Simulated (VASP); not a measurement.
# AcC (Fm-3m) in VASP: further runs

The runs below take AcC through single point, with PBE, r2SCAN.

Program: VASP 6.6.1. These are calculated values, not measurements. Logs are shortened: lines on timing, memory, paths and dates and some standing lists are left out, and cuts for length are marked.

## 1. The cell of the first run

The structure is cubic, space group Fm-3m (No. 225). The conventional cell has a = 5.727 Å, b = 5.727 Å, c = 5.727 Å, α = 90.00°, β = 90.00°, γ = 90.00°. Within 3.8 Å of Ac (site symmetry m-3m) lie 6 C at 2.86 Å. C (site symmetry m-3m) has 6 Ac at 2.86 Å within 3.8 Å.

## 2. Single point, PBE

File INCAR:

```
SYSTEM = AcC
PREC = Accurate ; ENCUT = 520
EDIFF = 1E-6 ; ISMEAR = 0
SIGMA = 0.05 ; LREAL = .False.
LASPH = .True. ; NELM = 80
ALGO = Normal ; ISIF = 2
LWAVE = .False. ; LCHARG = .False.
GGA = PE ; NBANDS = 14
```

File KPOINTS:

```
regular mesh
0
Gamma
  6 6 6
  0 0 0
```

File POSCAR:

```
AcC
1.0
    0.0000000000      2.8636963912      2.8636963912
    2.8636963912      0.0000000000      2.8636963912
    2.8636963912      2.8636963912      0.0000000000
Ac C
1 1
Direct
    0.5000000000      0.5000000000      0.5000000000
    0.0000000000      0.0000000000      0.0000000000
```

Potentials or basis: VASP PAW PBE potentials, release 64 (Ac, C).

Command:

```console
$ cat potpaw_PBE.64/Ac/POTCAR potpaw_PBE.64/C/POTCAR > POTCAR
$ mpirun -np 1 vasp_std > vasp.out
```

OUTCAR:

```text
SYSTEM = AcC
   PREC = Accurate
   ENCUT = 520
   EDIFF = 1E-6
   ISMEAR = 0
   LREAL = .False.
   LASPH = .True.
   NELM = 80
   ISIF = 2
   GGA = PE

 ion  position               nearest neighbor table
   1  0.500  0.500  0.500-   2 2.86   2 2.86   2 2.86   2 2.86   2 2.86   2 2.86
   2  0.000  0.000  0.000-   1 2.86   1 2.86   1 2.86   1 2.86   1 2.86   1 2.86

  LATTYP: Found a face centered cubic cell.
 ALAT       =     5.7273927824

  Lattice vectors:

 A1 = (   0.0000000000,   2.8636963912,   2.8636963912)
 A2 = (   2.8636963912,   0.0000000000,   2.8636963912)
 A3 = (   2.8636963912,   2.8636963912,   0.0000000000)

Analysis of symmetry for initial positions (statically):
=====================================================================
 Subroutine PRICEL returns:
 Original cell was already a primitive cell.

 Routine SETGRP: Setting up the symmetry group for a
 face centered cubic supercell.

 Subroutine GETGRP returns: Found 48 space group operations
 (whereof 48 operations were pure point group operations)
 out of a pool of 48 trial point group operations.

The static configuration has the point symmetry O_h .

Analysis of symmetry for dynamics (positions and initial velocities):
=====================================================================
 Subroutine PRICEL returns:
 Original cell was already a primitive cell.

 Routine SETGRP: Setting up the symmetry group for a
 face centered cubic supercell.

 Subroutine GETGRP returns: Found 48 space group operations
 (whereof 48 operations were pure point group operations)
 out of a pool of 48 trial point group operations.

The dynamic configuration has the point symmetry O_h .

 Subroutine INISYM returns: Found 48 space group operations
 (whereof 48 operations are pure point group operations),
 and found     1 'primitive' translations

----------------------------------------------------------------------------------------

                                     Primitive cell

  volume of cell :      46.9690

  direct lattice vectors                    reciprocal lattice vectors
     0.000000000  2.863696391  2.863696391    -0.174599515  0.174599515  0.174599515
     2.863696391  0.000000000  2.863696391     0.174599515 -0.174599515  0.174599515
     2.863696391  2.863696391  0.000000000     0.174599515  0.174599515 -0.174599515

  length of vectors
     4.049878275  4.049878275  4.049878275     0.302415230  0.302415230  0.302415230

  position of ions in fractional coordinates (direct lattice)
     0.500000000  0.500000000  0.500000000
     0.000000000  0.000000000  0.000000000

  ion indices of the primitive-cell ions
   primitive index   ion index
                 1           1
                 2           2

----------------------------------------------------------------------------------------

 KPOINTS: regular mesh

Automatic generation of k-mesh.
 Grid dimensions read from file:
 generate k-points for:    6    6    6

 Generating k-lattice:

  Cartesian coordinates                     Fractional coordinates (reciprocal lattice)
    -0.029099919  0.029099919  0.029099919     0.166666667  0.000000000  0.000000000
     0.029099919 -0.029099919  0.029099919     0.000000000  0.166666667  0.000000000
     0.029099919  0.029099919 -0.029099919     0.000000000  0.000000000  0.166666667

  Length of vectors
     0.050402538  0.050402538  0.050402538

  Shift w.r.t. Gamma in fractional coordinates (k-lattice)
     0.000000000  0.000000000  0.000000000

 Subroutine IBZKPT returns following result:
 ===========================================

 Found     16 irreducible k-points:

 Following reciprocal coordinates:
            Coordinates               Weight
  0.000000  0.000000  0.000000      1.000000
  0.166667  0.000000  0.000000      8.000000
  0.333333  0.000000  0.000000      8.000000
  0.500000  0.000000  0.000000      4.000000
  0.166667  0.166667  0.000000      6.000000
  0.333333  0.166667  0.000000     24.000000
[... 8 lines left out ...]
 -0.333333  0.333333  0.166667     24.000000
 -0.333333  0.500000  0.166667     12.000000
   k-points           NKPTS =     16   k-points in BZ     NKDIM =     16   number of bands    NBANDS=     14
   number of dos      NEDOS =    301   number of ions     NIONS =      2
   total plane-waves  NPLWV =  27000
   dimension x,y,z NGX =    30 NGY =   30 NGZ =   30
   dimension x,y,z NGXF=    60 NGYF=   60 NGZF=   60
   ions per type =               1   1
   NGX,Y,Z   is equivalent  to a cutoff of  12.31, 12.31, 12.31 a.u.
   NGXF,Y,Z  is equivalent  to a cutoff of  24.63, 24.63, 24.63 a.u.
 SYSTEM =  AcC
   PREC   = accura    normal or accurate (medium, high low for compatibility)
   ISTART =      0    job   : 0-new  1-cont  2-samecut
   ICHARG =      2    charge: 1-file 2-atom 10-const
   ISPIN  =      1    spin polarized calculation?
   LNONCOLLINEAR =      F non collinear calculations
   LSORBIT =      F    spin-orbit coupling
   LASPH  =      T    aspherical Exc in radial PAW
   ENCUT  =  520.0 eV  38.22 Ry    6.18 a.u.   7.53  7.53  7.53*2*pi/ulx,y,z
   NELM   =     80;   NELMIN=  2; NELMDL= -5     # of ELM steps
   EDIFF  = 0.1E-05   stopping-criterion for ELM
   LREAL  =      F    real-space projection
   EDIFFG = 0.1E-04   stopping-criterion for IOM
   NSW    =      0    number of steps for IOM
   IBRION =     -1    ionic relax: 0-MD 1-quasi-New 2-CG
   NFREE  =      0    steps in history (QN), initial steepest desc. (CG)
   ISIF   =      2    stress and relaxation
   ISYM   =      2    0-nonsym 1-usesym 2-fastsym
   POTIM  = 0.5000    time-step for ionic-motion
   TEBEG  =    0.0;   TEEND  =   0.0 temperature during run
   PSTRESS=    0.0 pullay stress
   NELECT =      15.0000    total number of electrons
   NUPDOWN=      -1.0000    fix difference up-down
   EMIN   =  10.00;   EMAX   =-10.00  energy-range for DOS
[... 5 lines left out ...]
     AMIX     =   0.40;   BMIX     =  1.00
     AMIX_MAG =   1.60;   BMIX_MAG =  1.00
  volume/ion in A,a.u.               =      23.48       158.48
  Fermi-wavevector in a.u.,A,eV,Ry     =   1.119013  2.114627 17.037066  1.252189
  Thomas-Fermi vector in A             =   2.255648
   LORBIT       =      0    0 simple, 1 ext, 2 COOP (PROOUT), +10 PAW based schemes
   GGA     = PE    functional components
   LHFCALC =     F    Hartree Fock is set to
   AEXX    =    0.0000 exact exchange contribution
   IVDW    =     0    specifies the selected vdW correction
   LEPSILON=     F    determine dielectric tensor
   LRPA    =     F    only Hartree local field effects (RPA)
 non-spin polarized calculation
 Gauss-broadening in eV      SIGMA  =   0.05
  energy-cutoff  :      520.00
  volume of cell :       46.97
 maximum number of plane-waves:      1283
   NGX = 15   NGY = 15   NGZ = 15

 number of electron      15.0000000 magnetization

 Free energy of the ion-electron system (eV)
  ---------------------------------------------------
  ext. energy  EPLUGINS =         0.00000000
  ---------------------------------------------------
  free energy    TOTEN  =       -12.16381816 eV

  energy without entropy =      -12.16114003  energy(sigma->0) =      -12.16247909

 E-fermi :   5.7702     XC(G=0): -10.2075

 val. band max:        5.7360496334   @ k =  -0.3333   0.5000   0.1667
 cond. band min:       5.8272014678   @ k =   0.5000   0.3333   0.0000
 fundamental gap:      0.0911518344
 Fermi energy:         5.7701904231

 k-point     1 :       0.0000    0.0000    0.0000
  band No.  band energies     occupation
      1     -28.1270      2.00000
      2      -7.4380      2.00000
      3      -7.4380      2.00000
      4      -7.4380      2.00000
      5      -3.1289      2.00000
      6       6.1011      0.00000
      7       6.1011      0.00000
      8       6.1011      0.00000
      9       8.5072      0.00000
     10       8.5072      0.00000
     11       8.5072      0.00000
     12       8.9744      0.00000
     13      10.0920      0.00000
     14      10.6288      0.00000

 k-point     2 :       0.1667    0.0000    0.0000
  band No.  band energies     occupation
      1     -28.1061      2.00000
      2      -7.9373      2.00000
      3      -7.4686      2.00000
      4      -7.4686      2.00000
      5      -2.5208      2.00000
      6       4.9794      2.00000
      7       5.5626      2.00000
      8       5.5626      2.00000
      9       8.2507      0.00000
     10       8.9767      0.00000
     11       8.9767      0.00000
     12      10.3003      0.00000
     13      11.2910      0.00000
     14      11.4602      0.00000

 k-point     3 :       0.3333    0.0000    0.0000
  band No.  band energies     occupation
      1     -28.0637      2.00000
      2      -8.7014      2.00000
      3      -7.5287      2.00000
      4      -7.5287      2.00000
      5      -1.5049      2.00000
      6       3.5217      2.00000
      7       4.8042      2.00000
      8       4.8042      2.00000
      9       8.8643      0.00000
     10      10.1756      0.00000
     11      10.1756      0.00000
     12      11.9314      0.00000
     13      12.5102      0.00000
     14      12.5102      0.00000

 k-point     4 :       0.5000    0.0000    0.0000
  band No.  band energies     occupation
      1     -28.0422      2.00000
      2      -9.0180      2.00000
      3      -7.5581      2.00000
      4      -7.5581      2.00000
      5      -1.0227      2.00000
      6       2.8907      2.00000
      7       4.5057      2.00000
      8       4.5057      2.00000
      9      10.1173      0.00000
     10      11.0057      0.00000
     11      11.4404      0.00000
     12      11.4404      0.00000
     13      11.9180      0.00000
     14      11.9180      0.00000

 k-point     5 :       0.1667    0.1667    0.0000
  band No.  band energies     occupation
      1     -28.0991      2.00000
      2      -7.9089      2.00000
      3      -7.5618      2.00000
      4      -7.5618      2.00000
      5      -2.4594      2.00000
      6       4.5205      2.00000
      7       5.9842      0.00000
      8       5.9842      0.00000
      9       7.3558      0.00000
     10       9.6178      0.00000
     11       9.6178      0.00000
[... 140 lines left out ...]
 k-point    14 :       0.5000    0.3333    0.1667
  band No.  band energies     occupation
      1     -28.0357      2.00000
      2      -8.5821      2.00000
      3      -7.9806      2.00000
      4      -7.7156      2.00000
      5      -1.9036      2.00000
      6       4.2429      2.00000
      7       5.1477      2.00000
      8       5.6742      1.99339
      9       7.8295      0.00000
     10      10.7365      0.00000
     11      11.1296      0.00000
     12      11.4100      0.00000
     13      12.1835      0.00000
     14      12.8655      0.00000

 k-point    15 :      -0.3333    0.3333    0.1667
  band No.  band energies     occupation
      1     -28.0215      2.00000
      2      -8.6002      2.00000
      3      -8.1280      2.00000
      4      -7.8165      2.00000
      5      -1.8730      2.00000
      6       4.1541      2.00000
      7       5.4325      2.00000
      8       5.6046      2.00000
      9       8.9417      0.00000
     10       9.1151      0.00000
     11      11.7614      0.00000
     12      11.8045      0.00000
     13      12.5969      0.00000
     14      12.7225      0.00000

 k-point    16 :      -0.3333    0.5000    0.1667
  band No.  band energies     occupation
      1     -28.0146      2.00000
      2      -8.4743      2.00000
      3      -8.1113      2.00000
      4      -8.0305      2.00000
      5      -2.2988      2.00000
      6       4.9000      2.00000
      7       5.7360      1.66578
      8       6.1068      0.00000
      9       7.6226      0.00000
     10      10.0645      0.00000
     11      11.9945      0.00000
     12      12.2932      0.00000
     13      12.3711      0.00000
     14      12.5034      0.00000

------------------------ aborting loop because EDIFF is reached ----------------------------------------

  FORCE on cell =-STRESS in cart. coord.  units (eV):
  Direction    XX          YY          ZZ          XY          YZ          ZX
  --------------------------------------------------------------------------------------
  -------------------------------------------------------------------------------------
  Total       -0.9688033     -0.9688033     -0.9688033      0.0000000     -0.0000000     -0.0000000
  in kB      -33.0472480    -33.0472480    -33.0472480      0.0000000     -0.0000000     -0.0000000
  external PRESSURE =     -33.0472480 kB  Pullay stress =       0.0000000 kB

 VOLUME and BASIS-vectors are now :
 -----------------------------------------------------------------------------
  energy-cutoff  :      520.00
  volume of cell :       46.97
      direct lattice vectors                 reciprocal lattice vectors
     0.000000000  2.863696391  2.863696391    -0.174599515  0.174599515  0.174599515
     2.863696391  0.000000000  2.863696391     0.174599515 -0.174599515  0.174599515
     2.863696391  2.863696391  0.000000000     0.174599515  0.174599515 -0.174599515

 POSITION                                       TOTAL-FORCE (eV/Angst)
 -----------------------------------------------------------------------------------
      2.86370      2.86370      2.86370         0.000000      0.000000     -0.000000
      0.00000      0.00000      0.00000        -0.000000     -0.000000      0.000000
 -----------------------------------------------------------------------------------
    total drift:                               -0.000000     -0.000000      0.000000

  FREE ENERGIE OF THE ION-ELECTRON SYSTEM (eV)
  ---------------------------------------------------
  free  energy   TOTEN  =       -12.1638181582 eV

  energy  without entropy=      -12.1611400274  energy(sigma->0) =      -12.16247909
```

Run time: 15 s. Hardware: 1 thread of Intel Xeon Platinum 8488C (Sapphire Rapids), shared host; peak memory 0.18 GiB.

Results:

```yaml
Free_energy: -12.1638 eV
Pressure: -3.3 GPa
Band_gap_on_the_k_mesh: zero (an odd number of electrons rules out a gap without spin polarisation)
```

Levels at points of the mesh, in eV from the Fermi level:
```csv
k point,band 4,band 5,band 6,band 7,band 8,band 9,band 10,band 11,band 12,band 13
"(0.00, 0.00, 0.00)",-13.21,-8.90,0.33,0.33,0.33,2.74,2.74,2.74,3.20,4.32
"(0.50, 0.00, 0.00)",-13.33,-6.79,-2.88,-1.26,-1.26,4.35,5.24,5.67,5.67,6.15
"(0.50, 0.50, 0.00)",-13.68,-8.58,0.08,0.57,0.57,0.61,5.87,6.18,6.54,6.68
```

Caveat: the cell stands under tension; spin-orbit coupling is left out, which moves the levels of the heavy elements; an odd number of electrons without spin polarisation forces a metal; a magnetic or distorted state may lie lower.

## 3. Single point, PBE (22.97 Å³/atom)

This run uses another cell than the first one, of 22.97 Å³/atom.

File INCAR:

```
SYSTEM = AcC
  PREC = Accurate
  ENCUT = 520
  EDIFF = 1E-7
  ISMEAR = 0
  SIGMA = 0.05
  LREAL = .FALSE.
  LASPH = .TRUE.
  NELM = 100
  ALGO = Normal
  ISIF = 2
  LWAVE = .FALSE.
  LCHARG = .FALSE.
  GGA = PE
  NBANDS = 14
```

File KPOINTS:

```
Automatic mesh
0
G
  6 6 6
  0 0 0
```

File POSCAR:

```
AcC
1.0
    0.0000000000      2.8426588275      2.8426588275
    2.8426588275      0.0000000000      2.8426588275
    2.8426588275      2.8426588275      0.0000000000
Ac C
1 1
Direct
    0.5000000000      0.5000000000      0.5000000000
    0.0000000000      0.0000000000      0.0000000000
```

Potentials or basis: VASP PAW PBE potentials, release 64 (Ac, C).

Command:

```console
$ cat potpaw_PBE.64/Ac/POTCAR potpaw_PBE.64/C/POTCAR > POTCAR
$ mpirun -np 1 vasp_std > vasp.out
```

Wall time 17 s (1 thread of Intel Xeon Platinum 8488C (Sapphire Rapids), shared host); peak memory 0.18 GiB.

It converged, with:

```yaml
Free_energy: -12.1801 eV
Pressure: -1.8 GPa
Band_gap_on_the_k_mesh: zero (an odd number of electrons rules out a gap without spin polarisation)
```

Levels at points of the mesh, in eV from the Fermi level:
```csv
k point,band 4,band 5,band 6,band 7,band 8,band 9,band 10,band 11,band 12,band 13
"(0.00, 0.00, 0.00)",-13.13,-8.96,0.30,0.30,0.30,2.75,2.75,2.75,3.34,4.31
"(0.50, 0.00, 0.00)",-13.26,-6.74,-2.94,-1.33,-1.33,4.38,5.31,5.70,5.70,6.25
"(0.50, 0.50, 0.00)",-13.64,-8.66,0.02,0.58,0.58,0.68,5.92,6.22,6.74,6.75
```

Caveat: spin-orbit coupling is left out, which moves the levels of the heavy elements; an odd number of electrons without spin polarisation forces a metal; a magnetic or distorted state may lie lower.

## 4. Single point, r2SCAN

This run uses another cell than the first one, of 22.45 Å³/atom.

File POSCAR:

```
AcC
1.0
    0.0000000000      2.8209385890      2.8209385890
    2.8209385890      0.0000000000      2.8209385890
    2.8209385890      2.8209385890      0.0000000000
Ac C
1 1
Direct
    0.5000000000      0.5000000000      0.5000000000
    0.0000000000      0.0000000000      0.0000000000
```

File INCAR.step1:

```
SYSTEM = AcC
  PREC = Accurate
  ENCUT = 520
  ISMEAR = 0
  SIGMA = 0.05
  LREAL = .False.
  LASPH = .True.
  NELM = 100
  NBANDS = 14
  GGA = PE
  ALGO = Normal
  EDIFF = 1E-4
  LWAVE = .True.
  LCHARG = .False.
```

File INCAR.step2:

```
SYSTEM = AcC
  PREC = Accurate
  ENCUT = 520
  EDIFF = 1E-6
  ISMEAR = 0
  SIGMA = 0.05
  LREAL = .False.
  LASPH = .True.
  NELM = 100
  ALGO = Normal
  ISIF = 2
  LWAVE = .False.
  LCHARG = .False.
  METAGGA = R2SCAN
  LMIXTAU = .True.
  NBANDS = 14
  ISTART = 1
```

File KPOINTS:

```
Automatic mesh
0
Gamma
  10 10 10
  0 0 0
```

Command:

```console
$ cat potpaw_PBE.64/Ac/POTCAR potpaw_PBE.64/C/POTCAR > POTCAR
$ cp INCAR.step1 INCAR
$ mpirun -np 1 vasp_std > vasp.out
$ cp INCAR.step2 INCAR
$ mpirun -np 1 vasp_std > vasp.out
```

Wall time 1.9 min (1 thread of Intel Xeon Platinum 8488C (Sapphire Rapids), shared host); peak memory 0.2 GiB.

It converged, with:

- Free energy: -77.7080 eV
- Pressure: 0.1 GPa
- Band gap on the k mesh: zero (an odd number of electrons rules out a gap without spin polarisation)

Levels at points of the mesh, in eV from the Fermi level:
```
           k point  band 5  band 6  band 7  band 8  band 9  band 10  band 11  band 12
(0.00, 0.00, 0.00)   -9.60    0.26    0.26    0.26    3.03     3.03     3.03     4.06
(0.50, 0.00, 0.00)   -7.21   -3.01   -1.48   -1.48    4.83     5.85     6.16     6.16
(0.50, 0.50, 0.00)   -9.40    0.20    0.61    0.61    0.82     6.49     6.75     7.32
```

Caveat: the PAW data sets were made with another functional, which shifts forces and pressure a little; spin-orbit coupling is left out, which moves the levels of the heavy elements; an odd number of electrons without spin polarisation forces a metal; a magnetic or distorted state may lie lower.

## 5. Overview

| level | cell | k mesh | gap on the mesh (eV) | pressure (GPa) |
| --- | --- | --- | --- | --- |
| PBE | a = 4.050 Å, angles 60.0°, 2 atoms | 6 × 6 × 6 | none | -3.3 |
| PBE | a = 4.020 Å, angles 60.0°, 2 atoms | 6 × 6 × 6 | none | -1.8 |
| r2SCAN | a = 3.989 Å, angles 60.0°, 2 atoms | 10 × 10 × 10 | none | 0.1 |

Alike in all rows: task single point; potentials or basis VASP PAW PBE potentials, release 64 (Ac, C); no spin polarisation; cutoff (eV) 520; smearing gaussian 0.05 eV.

Caveats: spin-orbit coupling is left out, which moves the levels of the heavy elements; an odd number of electrons without spin polarisation forces a metal; a magnetic or distorted state may lie lower; the cell stands under tension (at least some runs); the PAW data sets were made with another functional, which shifts forces and pressure a little (at least some runs).

Absolute energies hang on the potentials; compare differences alone.

The gap in the log of VASP goes by the Fermi energy; the results here count the filled bands.